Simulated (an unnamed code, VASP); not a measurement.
## Two plane-wave programs on SrCl2

Contents of POSCAR:

```
SrCl2
1.0
    0.0000000000      3.4976509413      3.4976509413
    3.4976509413      0.0000000000      3.4976509413
    3.4976509413      3.4976509413      0.0000000000
Sr Cl
1 2
Direct
    0.0000000000      0.0000000000      0.0000000000
    0.2500000000      0.2500000000      0.2500000000
    0.7500000000      0.7500000000      0.7500000000
```

File INCAR.step1:

```
ALGO = Normal ; EDIFF = 1E-4
ENCUT = 520 ; GGA = PE
ISMEAR = 0 ; LASPH = T
LCHARG = F ; LREAL = F
LWAVE = T ; NBANDS = 19
NELM = 60 ; PREC = Accurate
SIGMA = 0.01
```

INCAR.step2

```
ALGO = Normal ; EDIFF = 1E-6
ENCUT = 520 ; ISIF = 2
ISMEAR = 0 ; ISTART = 1
LASPH = T ; LCHARG = F
LMIXTAU = T ; LREAL = F
LWAVE = F ; METAGGA = R2SCAN
NBANDS = 19 ; NELM = 60
PREC = Accurate ; SIGMA = 0.01
```

KPOINTS

```
k-points
0
Gamma
  6 6 6
```

Input for the unnamed code:

```yaml
crystal:
  lattice:
    - [0.0, 3.4976509413, 3.4976509413]
    - [3.4976509413, 0.0, 3.4976509413]
    - [3.4976509413, 3.4976509413, 0.0]
  atoms:
    - { symbol: Sr, position: [0.0, 0.0, 0.0] }
    - { symbol: Cl, position: [0.25, 0.25, 0.25] }
    - { symbol: Cl, position: [0.75, 0.75, 0.75] }
kpoints:
  mp_grid: { grid: [6, 6, 6] }
  band_path:
    path:
      - [0.0, 0.0, 0.0]
      - [0.5, 0.0, 0.5]
      - [0.625, 0.25, 0.625]
      - [0.375, 0.375, 0.75]
      - [0.5, 0.5, 0.5]
      - [0.5, 0.25, 0.75]
      - [0.0, 0.5, 0.5]
    npoints: 1
hamiltonian:
  xc: r2scan
scf:
  occupations: { method: fixed }
  n_extra_bands: 4
output:
  forces: true
  stress: true
  eigenvalues: true
```

Alike in both runs: task single point; functional r2SCAN; k mesh 6 × 6 × 6; no spin polarisation.

|  | VASP | unnamed code |
| --- | --- | --- |
| version | VASP 6.6.1 | unnamed code |
| potentials or method | VASP PAW PBE potentials, release 64 (Sr_sv, Cl) | plane waves, PAW |
| plane-wave cutoff (eV) | 520 | 500 |
| occupations | gaussian, width 0.01 eV | fixed |
| valence electrons in the cell | 24 | 24 |

```tsv
	VASP	unnamed code	unnamed code less VASP
gap on the k mesh at the Fermi level (eV)	5.94	5.94	0.000
pressure (GPa)	0.0	0.0	-0.04
```

VASP's potentials were made for PBE, not for r2SCAN.

Cost of the runs:

- unnamed code: 1.9 s of wall time on 4 threads of an Arm Neoverse V1, started by `dft run input.yaml --threads 4 --pin off --max-ram 4608MiB --backend cpu --events-out ev --progress --plain --runs-dir out`.

Each time is that of a single run on a host shared with other jobs, which can slow it. A time includes anything else that the run computed. The unnamed code was a development build.
